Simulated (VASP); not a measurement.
Set up this calculation in VASP 6.6.1, as the native input.

| Property | Result |
| --- | --- |
| Task | relaxation of cell and atoms |
| Functional | PBE |
| Dispersion | D3(BJ) |
| Potentials or basis | VASP PAW PBE potentials, release 64 (Si, C) |
| Cutoff | 600 eV |
| k mesh | 16 × 16 × 16 |
| Occupations | gaussian, width 0.02 eV |
| Spin | no spin polarisation |
| Target pressure | 75 GPa |
| Dipole correction | no |
| Further INCAR settings | ALGO = Normal; EDIFF = 1e-07; IBRION = 2; EDIFFG = -0.004; NSW = 70; ISIF = 3 |

The structure of SiC lies in POSCAR:

```
SiC
1.0
    0.0000000000      2.0192434237      2.0192434237
    2.0192434237      0.0000000000      2.0192434237
    2.0192434237      2.0192434237      0.0000000000
Si C
1 1
Direct
    0.0000000000      0.0000000000      0.0000000000
    0.2500000000      0.2500000000      0.2500000000
```

These files were run (other wordings do the same):

INCAR

```
SYSTEM = SiC
PREC = Accurate
ENCUT = 600
EDIFF = 1E-7
ISMEAR = 0
SIGMA = 0.02
LREAL = .FALSE.
LASPH = .TRUE.
NELM = 120
ALGO = Normal
ISIF = 3
LWAVE = .FALSE.
LCHARG = .FALSE.
GGA = PE
IVDW = 12
IBRION = 2
NSW = 70
EDIFFG = -0.004
PSTRESS = 750.0
GGA_COMPAT = .FALSE.
NELMIN = 4
```

KPOINTS

```
regular mesh
0
G
  16 16 16
  0 0 0
```

Potentials or basis: VASP PAW PBE potentials, release 64 (Si, C).

Command:

```console
$ cat potpaw_PBE.64/Si/POTCAR potpaw_PBE.64/C/POTCAR > POTCAR
$ mpirun -np 1 vasp_std > vasp.out
```

Results of the run:

```
Relaxed volume                                             : 8.23 Å³/atom
Relaxed cell                                               : a = 2.855 Å, b = 2.855 Å, c = 2.855 Å, α = 60.00°, β = 60.00°, γ = 60.00°
Space group after relaxing (to 0.1 Å)                      : F-43m (No. 216)
Energy change on relaxing (the run minimises the enthalpy) : +3.7 meV/atom
Ionic steps                                                : 3
Pressure after relaxing                                    : 75.0 GPa
Band gap on the k mesh                                     : 1.11 eV (least direct gap 4.73 eV)
Dispersion energy per atom                                 : -0.379 eV
```

Caveat: the cell is relaxed towards a set pressure, so the run minimises the enthalpy, not the energy.

Wall time 31 s on 1 thread of Intel(R) Xeon(R) Processor (Emerald Rapids) (shared host), peak memory 0.16 GiB.
